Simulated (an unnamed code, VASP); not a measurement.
**Two plane-wave programs on AlSn3**

```
CELL_PARAMETERS angstrom
4.52527 0.00000 0.00000
0.00000 4.52527 0.00000
0.00000 0.00000 4.52527
ATOMIC_POSITIONS crystal
Al 0.00000 0.00000 0.00000
Sn 0.00000 0.50000 0.50000
Sn 0.50000 0.00000 0.50000
Sn 0.50000 0.50000 0.00000
```

Alike in both runs: task single point; functional r2SCAN; k mesh 4 × 4 × 4; no spin polarisation.

|  | VASP | unnamed code |
| --- | --- | --- |
| version | VASP 6.6.1 | unnamed code |
| potentials or method | VASP PAW PBE potentials, release 64 (Al, Sn_d) | PAW plane waves |
| plane-wave cutoff (eV) | 550 | 500 |
| occupations | fermi-dirac, width 0.1 eV | fermi-dirac |
| valence electrons in the cell | 45 | 45 |

|  | VASP | unnamed code | unnamed code less VASP |
| --- | --- | --- | --- |
| gap on the k mesh at the Fermi level (eV) | none | none | - |
| pressure (GPa) | 3.9 | 3.9 | +0.01 |

VASP's potentials were made for PBE, not for r2SCAN. A gap of «none» marks a metal or a gap that the smearing closes.

Cost of the runs:

- unnamed code: 4.2 s of wall time on 1 thread of an Arm Neoverse V2, started by `dft run input.yaml --threads 1 --pin off --max-ram 2560MiB --backend cpu --events-out ev --progress --plain --runs-dir out`.

Each run was timed once on a host shared with other jobs, which can slow it. A run may also have computed things that aren't shown. The unnamed code was a development build.
